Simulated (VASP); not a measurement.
# AlN in VASP: further runs

AlN is run at these levels: PBE; tasks: single point.

Everything below comes from runs of VASP 6.6.1. Logs are shortened: lines on timing, memory, paths and dates and some standing lists are left out, and cuts for length are marked.

## Step 1: The cell of the first run

The structure is hexagonal, space group P6_3mc (No. 186). The conventional cell has a = 3.130 Å, b = 3.130 Å, c = 5.017 Å, α = 90.00°, β = 90.00°, γ = 120.00°. Al (site symmetry 3m) has 4 N at 1.90 to 1.91 Å within 2.5 Å. Within 2.5 Å of N (site symmetry 3m) lie 4 Al at 1.90 to 1.91 Å.

## Step 2: Single point, PBE

INCAR

```
SYSTEM = AlN
PREC     = Accurate       ! precision mode
ENCUT    = 520            ! plane-wave cutoff, eV
EDIFF    = 1E-7           ! SCF threshold, eV
ISMEAR   = -1             ! smearing method
SIGMA    = 0.01           ! smearing width, eV
LREAL    = .False.        ! projectors in reciprocal space
LASPH    = .True.         ! aspherical terms in the spheres
NELM     = 100            ! most SCF steps
ALGO     = Normal         ! electronic algorithm
ISIF     = 2              ! what is computed and relaxed
LWAVE    = .False.        ! write WAVECAR
LCHARG   = .False.        ! write CHGCAR
GGA      = PE             ! functional
NBANDS   = 16             ! bands
```

KPOINTS

```
Automatic mesh
0
Gamma
  10 10 6
  0 0 0
```

POSCAR

```
AlN
1.0
    3.1297569564      0.0000000289      0.0000000000
   -1.5648785032      2.7104490175      0.0000000000
    0.0000000000      0.0000000000      5.0174032965
Al N
2 2
Direct
    0.6666666667      0.3333333333      0.4992353738
    0.3333333333      0.6666666667      0.9992353738
    0.6666666667      0.3333333333      0.8807646262
    0.3333333333      0.6666666667      0.3807646262
```

Potentials or basis: VASP PAW PBE potentials, release 64 (Al, N).

The run is started by

```console
$ cat potpaw_PBE.64/Al/POTCAR potpaw_PBE.64/N/POTCAR > POTCAR
$ mpirun -np 1 vasp_std > vasp.out
```

OUTCAR:

```text
SYSTEM = AlN
   PREC = Accurate
   ENCUT = 520
   EDIFF = 1E-7
   ISMEAR = -1
   LREAL = .False.
   LASPH = .True.
   NELM = 100
   ISIF = 2
   GGA = PE

 ion  position               nearest neighbor table
   1  0.667  0.333  0.499-   4 1.90   4 1.90   4 1.90   3 1.91   2 3.09   2 3.09   2 3.09   2 3.09
                             2 3.09   2 3.09
   2  0.333  0.667  0.999-   3 1.90   3 1.90   3 1.90   4 1.91   1 3.09   1 3.09   1 3.09   1 3.09
                             1 3.09   1 3.09
   3  0.667  0.333  0.881-   2 1.90   2 1.90   2 1.90   1 1.91
   4  0.333  0.667  0.381-   1 1.90   1 1.90   1 1.90   2 1.91

  LATTYP: Found a hexagonal cell.
 ALAT       =     3.1297569564
 C/A-ratio  =     1.6031287306

  Lattice vectors:

 A1 = (   3.1297569564,   0.0000000289,   0.0000000000)
 A2 = (  -1.5648785032,   2.7104490175,   0.0000000000)
 A3 = (   0.0000000000,   0.0000000000,   5.0174032965)

Analysis of symmetry for initial positions (statically):
=====================================================================
 Subroutine PRICEL returns:
 Original cell was already a primitive cell.

 Routine SETGRP: Setting up the symmetry group for a
 hexagonal supercell.

 Subroutine GETGRP returns: Found 12 space group operations
 (whereof  6 operations were pure point group operations)
 out of a pool of 24 trial point group operations.

The static configuration has the point symmetry C_3v.
 The point group associated with its full space group is C_6v.

Analysis of symmetry for dynamics (positions and initial velocities):
=====================================================================
 Subroutine PRICEL returns:
 Original cell was already a primitive cell.

 Routine SETGRP: Setting up the symmetry group for a
 hexagonal supercell.

 Subroutine GETGRP returns: Found 12 space group operations
 (whereof  6 operations were pure point group operations)
 out of a pool of 24 trial point group operations.

The dynamic configuration has the point symmetry C_3v.
 The point group associated with its full space group is C_6v.

 Subroutine INISYM returns: Found 12 space group operations
 (whereof  6 operations are pure point group operations),
 and found     1 'primitive' translations

----------------------------------------------------------------------------------------

                                     Primitive cell

  volume of cell :      42.5629

  direct lattice vectors                    reciprocal lattice vectors
     3.129756956  0.000000029  0.000000000     0.319513626  0.184471282  0.000000000
[... 95 lines left out ...]
   NFREE  =      0    steps in history (QN), initial steepest desc. (CG)
   ISIF   =      2    stress and relaxation
   ISYM   =      2    0-nonsym 1-usesym 2-fastsym
   POTIM  = 0.5000    time-step for ionic-motion
   TEBEG  =    0.0;   TEEND  =   0.0 temperature during run
   PSTRESS=    0.0 pullay stress
   NELECT =      16.0000    total number of electrons
   NUPDOWN=      -1.0000    fix difference up-down
   EMIN   =  10.00;   EMAX   =-10.00  energy-range for DOS
   EFERMI =   0.00;   METHOD = LEGACY
   ISMEAR =    -1;   SIGMA  =   0.01  broadening in eV -4-tet -1-fermi 0-gaus
   EFERMI_NEDOS =   21; number of points for ismear=-14 and -15
   IALGO  =     38    algorithm
   IMIX   =      4    mixing-type and parameters
     AMIX     =   0.40;   BMIX     =  1.00
     AMIX_MAG =   1.60;   BMIX_MAG =  1.00
  volume/ion in A,a.u.               =      10.64        71.81
  Fermi-wavevector in a.u.,A,eV,Ry     =   1.181511  2.232733 18.993310  1.395969
  Thomas-Fermi vector in A             =   2.317783
   LORBIT       =      0    0 simple, 1 ext, 2 COOP (PROOUT), +10 PAW based schemes
   GGA     = PE    functional components
   LHFCALC =     F    Hartree Fock is set to
   AEXX    =    0.0000 exact exchange contribution
   IVDW    =     0    specifies the selected vdW correction
   LEPSILON=     F    determine dielectric tensor
   LRPA    =     F    only Hartree local field effects (RPA)
 non-spin polarized calculation
  energy-cutoff  :      520.00
  volume of cell :       42.56
 maximum number of plane-waves:      1170
 NGX is ok and might be reduce to    24

 number of electron      15.9999998 magnetization

 Free energy of the ion-electron system (eV)
  ---------------------------------------------------
  ext. energy  EPLUGINS =         0.00000000
  ---------------------------------------------------
  free energy    TOTEN  =       -29.78052113 eV

  energy without entropy =      -29.78052113  energy(sigma->0) =      -29.78052113

 E-fermi :   6.1627     XC(G=0): -10.8288

 val. band max:        5.9681326229   @ k =   0.0000   0.0000   0.0000
 cond. band min:      10.0150761783   @ k =   0.0000   0.0000   0.0000
 fundamental gap:      4.0469435553
 Fermi energy:         6.1626627969

 k-point     1 :       0.0000    0.0000    0.0000
  band No.  band energies     occupation
      1      -9.1016      2.00000
      2      -7.0177      2.00000
      3       0.0608      2.00000
      4       5.1231      2.00000
      5       5.1231      2.00000
      6       5.7657      2.00000
[... 433 lines left out ...]
      3       0.6342      2.00000
      4       1.6200      2.00000
      5       2.9482      2.00000
      6       3.7109      2.00000
[... 8 lines left out ...]
     15      18.4336      0.00000
     16      20.6668      0.00000

 [... further k-points ...]

------------------------ aborting loop because EDIFF is reached ----------------------------------------

  FORCE on cell =-STRESS in cart. coord.  units (eV):
  Direction    XX          YY          ZZ          XY          YZ          ZX
  --------------------------------------------------------------------------------------
  -------------------------------------------------------------------------------------
  Total       -0.0526873     -0.0526873     -0.0389868     -0.0000000      0.0000000     -0.0000000
  in kB       -1.9832856     -1.9832856     -1.4675656     -0.0000000      0.0000000     -0.0000000
  external PRESSURE =      -1.8113789 kB  Pullay stress =       0.0000000 kB

 VOLUME and BASIS-vectors are now :
 -----------------------------------------------------------------------------
  energy-cutoff  :      520.00
  volume of cell :       42.56
      direct lattice vectors                 reciprocal lattice vectors
     3.129756956  0.000000029  0.000000000     0.319513626  0.184471282  0.000000000
    -1.564878503  2.710449017  0.000000000    -0.000000003  0.368942558  0.000000000
     0.000000000  0.000000000  5.017403297     0.000000000  0.000000000  0.199306283

 POSITION                                       TOTAL-FORCE (eV/Angst)
 -----------------------------------------------------------------------------------
      1.56488      0.90348      2.50487        -0.000000      0.000000      0.000192
     -0.00000      1.80697      5.01357         0.000000     -0.000000      0.000192
      1.56488      0.90348      4.41915         0.000000      0.000000     -0.000192
     -0.00000      1.80697      1.91045         0.000000     -0.000000     -0.000192
 -----------------------------------------------------------------------------------
    total drift:                               -0.000000     -0.000000      0.000531

  FREE ENERGIE OF THE ION-ELECTRON SYSTEM (eV)
  ---------------------------------------------------
  free  energy   TOTEN  =       -29.7805211264 eV

  energy  without entropy=      -29.7805211264  energy(sigma->0) =      -29.78052113
```

Wall time 47 s (1 thread of Intel Xeon Platinum 8259CL at 2.50GHz (Skylake/Cascade Lake), shared host); peak memory 0.17 GiB.

What came out:

| Item | Value |
| --- | --- |
| Free energy | -29.7805 eV |
| Pressure | -0.2 GPa |
| Band gap on the k mesh | 4.05 eV |

Levels at points of the mesh, in eV from the valence-band top:
```tsv
k point	band 5	band 6	band 7	band 8	band 9	band 10	band 11	band 12
(0.00, 0.00, 0.00)	-0.84	-0.20	-0.20	0.00	4.05	6.51	10.46	11.03
(0.50, 0.00, 0.00)	-3.30	-2.05	-1.74	-0.68	5.76	5.76	8.03	10.15
(0.00, 0.00, 0.50)	-0.53	-0.53	-0.53	-0.53	6.31	6.31	10.17	10.17
(0.50, 0.00, 0.50)	-1.44	-1.44	-1.35	-1.35	5.25	5.25	9.14	9.14
```

A k mesh can miss the band edges.

## Step 3: Single point, PBE

INCAR

```
SYSTEM = AlN
PREC = Accurate ; ENCUT = 520
EDIFF = 1E-6 ; ISMEAR = -1
SIGMA = 0.01 ; LREAL = Auto
LASPH = .True. ; NELM = 60
ALGO = Normal ; ISIF = 2
LWAVE = .False. ; LCHARG = .False.
GGA = PE ; NBANDS = 186
```

KPOINTS

```
Automatic mesh
0
Gamma
  1 1 1
  0.25 0.25 0.25
```

POSCAR

```
AlN
1.0
    9.3892708692      0.0000000866      0.0000000000
   -4.6946355096      8.1313470524      0.0000000000
    0.0000000000      0.0000000000     10.0348065929
Al N
36 36
Direct
    0.2222222222      0.1111111111      0.2496176869
    0.1111111111      0.2222222222      0.4996176869
    0.2222222222      0.1111111111      0.7496176869
    0.1111111111      0.2222222222      0.9996176869
    0.2222222222      0.4444444444      0.2496176869
    0.1111111111      0.5555555556      0.4996176869
    0.2222222222      0.4444444444      0.7496176869
    0.1111111111      0.5555555556      0.9996176869
    0.2222222222      0.7777777778      0.2496176869
    0.1111111111      0.8888888889      0.4996176869
    0.2222222222      0.7777777778      0.7496176869
    0.1111111111      0.8888888889      0.9996176869
    0.5555555556      0.1111111111      0.2496176869
    0.4444444444      0.2222222222      0.4996176869
    0.5555555556      0.1111111111      0.7496176869
    0.4444444444      0.2222222222      0.9996176869
    0.5555555556      0.4444444444      0.2496176869
    0.4444444444      0.5555555556      0.4996176869
    0.5555555556      0.4444444444      0.7496176869
    0.4444444444      0.5555555556      0.9996176869
    0.5555555556      0.7777777778      0.2496176869
    0.4444444444      0.8888888889      0.4996176869
    0.5555555556      0.7777777778      0.7496176869
    0.4444444444      0.8888888889      0.9996176869
    0.8888888889      0.1111111111      0.2496176869
    0.7777777778      0.2222222222      0.4996176869
    0.8888888889      0.1111111111      0.7496176869
    0.7777777778      0.2222222222      0.9996176869
    0.8888888889      0.4444444444      0.2496176869
    0.7777777778      0.5555555556      0.4996176869
    0.8888888889      0.4444444444      0.7496176869
    0.7777777778      0.5555555556      0.9996176869
    0.8888888889      0.7777777778      0.2496176869
    0.7777777778      0.8888888889      0.4996176869
    0.8888888889      0.7777777778      0.7496176869
    0.7777777778      0.8888888889      0.9996176869
    0.2222222222      0.1111111111      0.4403823131
    0.1111111111      0.2222222222      0.1903823131
    0.2222222222      0.1111111111      0.9403823131
    0.1111111111      0.2222222222      0.6903823131
    0.2222222222      0.4444444444      0.4403823131
    0.1111111111      0.5555555556      0.1903823131
    0.2222222222      0.4444444444      0.9403823131
    0.1111111111      0.5555555556      0.6903823131
    0.2222222222      0.7777777778      0.4403823131
    0.1111111111      0.8888888889      0.1903823131
    0.2222222222      0.7777777778      0.9403823131
    0.1111111111      0.8888888889      0.6903823131
    0.5555555556      0.1111111111      0.4403823131
    0.4444444444      0.2222222222      0.1903823131
    0.5555555556      0.1111111111      0.9403823131
    0.4444444444      0.2222222222      0.6903823131
    0.5555555556      0.4444444444      0.4403823131
    0.4444444444      0.5555555556      0.1903823131
    0.5555555556      0.4444444444      0.9403823131
    0.4444444444      0.5555555556      0.6903823131
    0.5555555556      0.7777777778      0.4403823131
    0.4444444444      0.8888888889      0.1903823131
    0.5555555556      0.7777777778      0.9403823131
    0.4444444444      0.8888888889      0.6903823131
    0.8888888889      0.1111111111      0.4403823131
    0.7777777778      0.2222222222      0.1903823131
    0.8888888889      0.1111111111      0.9403823131
    0.7777777778      0.2222222222      0.6903823131
    0.8888888889      0.4444444444      0.4403823131
    0.7777777778      0.5555555556      0.1903823131
    0.8888888889      0.4444444444      0.9403823131
    0.7777777778      0.5555555556      0.6903823131
    0.8888888889      0.7777777778      0.4403823131
    0.7777777778      0.8888888889      0.1903823131
    0.8888888889      0.7777777778      0.9403823131
    0.7777777778      0.8888888889      0.6903823131
```

Potentials or basis: VASP PAW PBE potentials, release 64 (Al, N).

The run is started by

```console
$ cat potpaw_PBE.64/Al/POTCAR potpaw_PBE.64/N/POTCAR > POTCAR
$ mpirun -np 1 vasp_std > vasp.out
```

Run time: 10 min. Hardware: 1 thread of Intel Xeon Platinum 8259CL at 2.50GHz (Skylake/Cascade Lake), shared host; peak memory 0.77 GiB.

It converged, with:

```
Free energy            : -537.1379 eV
Pressure               : -0.2 GPa
Largest force          : 0.022 eV/Å
Band gap on the k mesh : 5.43 eV
```

Forces on the atoms (eV/Å):
```
Al   0.000  0.000  0.022
Al   0.000  0.000  0.022
Al   0.000  0.000  0.022
Al   0.000  0.000  0.022
Al   0.000  0.000  0.022
Al   0.000  0.000  0.022
Al   0.000  0.000  0.022
Al   0.000  0.000  0.022
Al   0.000  0.000  0.022
Al   0.000  0.000  0.022
Al   0.000  0.000  0.022
Al   0.000  0.000  0.022
Al   0.000  0.000  0.022
Al   0.000  0.000  0.022
Al   0.000  0.000  0.022
Al   0.000  0.000  0.022
Al   0.000  0.000  0.022
Al   0.000  0.000  0.022
Al   0.000  0.000  0.022
Al   0.000  0.000  0.022
Al   0.000  0.000  0.022
Al   0.000  0.000  0.022
Al   0.000  0.000  0.022
Al   0.000  0.000  0.022
Al   0.000  0.000  0.022
Al   0.000  0.000  0.022
Al   0.000  0.000  0.022
Al   0.000  0.000  0.022
Al   0.000  0.000  0.022
Al   0.000  0.000  0.022
Al   0.000  0.000  0.022
Al   0.000  0.000  0.022
Al   0.000  0.000  0.022
Al   0.000  0.000  0.022
Al   0.000  0.000  0.022
Al   0.000  0.000  0.022
N    0.000  0.000 -0.022
N    0.000  0.000 -0.022
N    0.000  0.000 -0.022
N    0.000  0.000 -0.022
N    0.000  0.000 -0.022
N    0.000  0.000 -0.022
N    0.000  0.000 -0.022
N    0.000  0.000 -0.022
N    0.000  0.000 -0.022
N    0.000  0.000 -0.022
N    0.000  0.000 -0.022
N    0.000  0.000 -0.022
N    0.000  0.000 -0.022
N    0.000  0.000 -0.022
N    0.000  0.000 -0.022
N    0.000  0.000 -0.022
N    0.000  0.000 -0.022
N    0.000  0.000 -0.022
N    0.000  0.000 -0.022
N    0.000  0.000 -0.022
N    0.000  0.000 -0.022
N    0.000  0.000 -0.022
N    0.000  0.000 -0.022
N    0.000  0.000 -0.022
N    0.000  0.000 -0.022
N    0.000  0.000 -0.022
N    0.000  0.000 -0.022
N    0.000  0.000 -0.022
N    0.000  0.000 -0.022
N    0.000  0.000 -0.022
N    0.000  0.000 -0.022
N    0.000  0.000 -0.022
N    0.000  0.000 -0.022
N    0.000  0.000 -0.022
N    0.000  0.000 -0.022
N    0.000  0.000 -0.022
```

Stress tensor (GPa, compression positive):
```
-0.46  0.00  0.00
 0.00 -0.46  0.00
 0.00  0.00  0.22
```

Levels at points of the mesh, in eV from the valence-band top:
```tsv
k point	band 142	band 143	band 144	band 145	band 146	band 147
(0.25, 0.25, 0.25)	-0.12	-0.12	0.00	5.43	5.43	5.49
```

Caveat: the k points lie up to 0.77 Å⁻¹ apart; a shifted mesh leaves out Γ, where band edges can lie. A k mesh can miss the band edges.

(Continued in part 2 of 2.)
